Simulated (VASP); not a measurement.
Write the native input for VASP 6.6.1 that does the following.

| Quantity | Value |
| --- | --- |
| Task | single point |
| Functional | PBE |
| Potentials or basis | VASP PAW PBE potentials, release 64 (Cu, I) |
| Cutoff | 600 eV |
| k mesh | 6 × 6 × 6 |
| Occupations | gaussian, width 0.2 eV |
| Spin | no spin polarisation |
| Dipole correction | no |
| Further INCAR settings | ALGO = Normal; EDIFF = 1e-06; NBANDS = 16 |

The structure of CuI lies in POSCAR:

```
CuI
1.0
    0.0000000000      3.0120291112      3.0120291112
    3.0120291112      0.0000000000      3.0120291112
    3.0120291112      3.0120291112      0.0000000000
Cu I
1 1
Direct
    0.0000000000      0.0000000000      0.0000000000
    0.2500000000      0.2500000000      0.2500000000
```

The input as run:

INCAR

```
PREC     = Accurate       # precision mode
ENCUT    = 600            # plane-wave cutoff, eV
EDIFF    = 1E-6           # SCF threshold, eV
ISMEAR   = 0              # smearing method
SIGMA    = 0.2            # smearing width, eV
LREAL    = F              # projectors in reciprocal space
LASPH    = T              # aspherical terms in the spheres
NELM     = 120            # most SCF steps
ALGO     = Normal         # electronic algorithm
ISIF     = 2              # what is computed and relaxed
LWAVE    = F              # write WAVECAR
LCHARG   = F              # write CHGCAR
GGA      = PE             # functional
NBANDS   = 16             # bands
GGA_COMPAT= F
```

KPOINTS

```
regular mesh
0
Gamma
  6 6 6
```

Potentials or basis: VASP PAW PBE potentials, release 64 (Cu, I).

Launch:

```bash
$ cat potpaw_PBE.64/Cu/POTCAR potpaw_PBE.64/I/POTCAR > POTCAR
$ mpirun -np 1 vasp_std > vasp.out
```

Results of the run:

```json
{
  "Pressure": "1.2 GPa",
  "Band gap on the k mesh": "1.19 eV"
}
```

Caveat: spin-orbit coupling is left out, which moves the levels of the heavy elements.

It took 20 s on 1 thread of Intel Xeon 8481C (shared host), peak memory 0.2 GiB.
